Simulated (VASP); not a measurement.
Here is a VASP 6.6.1 calculation.

INCAR

```
SYSTEM = SnO2
PREC     = Accurate       ! precision mode
ENCUT    = 520            ! plane-wave cutoff, eV
EDIFF    = 1E-6           ! SCF threshold, eV
ISMEAR   = 0              ! smearing method
SIGMA    = 0.05           ! smearing width, eV
LREAL    = .FALSE.        ! projectors in reciprocal space
LASPH    = .TRUE.         ! aspherical terms in the spheres
NELM     = 80             ! most SCF steps
ALGO     = Normal         ! electronic algorithm
ISIF     = 2              ! what is computed and relaxed
LWAVE    = .FALSE.        ! write WAVECAR
LCHARG   = .FALSE.        ! write CHGCAR
GGA      = PE             ! functional
NBANDS   = 64             ! bands
```

The input KPOINTS:

```
regular mesh
0
G
  6 6 6
  0 0 0
```

POSCAR

```
SnO2
1.0
    4.8534593008      0.0000000000      0.0000000000
    0.0000000000      5.9003642623      0.0000000000
    0.0000000000      0.0000000000      5.3753900275
Sn O
4 8
Direct
    0.5000000000      0.6651654903      0.7500000000
    0.0000000000      0.8348345097      0.2500000000
    0.5000000000      0.3348345097      0.2500000000
    0.0000000000      0.1651654903      0.7500000000
    0.7301204269      0.6070551965      0.0781681516
    0.2301204269      0.8929448035      0.9218318484
    0.7698795731      0.8929448035      0.5781681516
    0.2698795731      0.6070551965      0.4218318484
    0.7301204269      0.3929448035      0.5781681516
    0.2301204269      0.1070551965      0.4218318484
    0.7698795731      0.1070551965      0.0781681516
    0.2698795731      0.3929448035      0.9218318484
```

Potentials or basis: VASP PAW PBE potentials, release 64 (Sn_d, O).

Command:

```sh
$ cat potpaw_PBE.64/Sn_d/POTCAR potpaw_PBE.64/O/POTCAR > POTCAR
$ mpirun -np 1 vasp_std > vasp.out
```

Predict the largest force.

0.094 eV/Å.

What does it give for the band gap on the k mesh?

0.59 eV (least direct gap 0.61 eV).

Estimate the pressure.

-6.0 GPa.

Forces on the atoms (eV/Å):
```
Sn   0.000 -0.081  0.000
Sn   0.000  0.081  0.000
Sn   0.000  0.081  0.000
Sn   0.000 -0.081  0.000
O   -0.087  0.033 -0.013
O   -0.087 -0.033  0.013
O    0.087 -0.033 -0.013
O    0.087  0.033  0.013
O   -0.087 -0.033 -0.013
O   -0.087  0.033  0.013
O    0.087  0.033 -0.013
O    0.087 -0.033  0.013
```

Caveat: the cell stands under tension; semilocal functionals underestimate gaps, and a narrow one can read as zero; spin-orbit coupling is left out, which moves the levels of the heavy elements. A k mesh can miss the band edges.

The PBE single point behind this (12 atoms in its input) took 8.2 min on one MPI rank of Intel Xeon Platinum 8259CL (Skylake/Cascade Lake). The host was shared, so the time is rough.
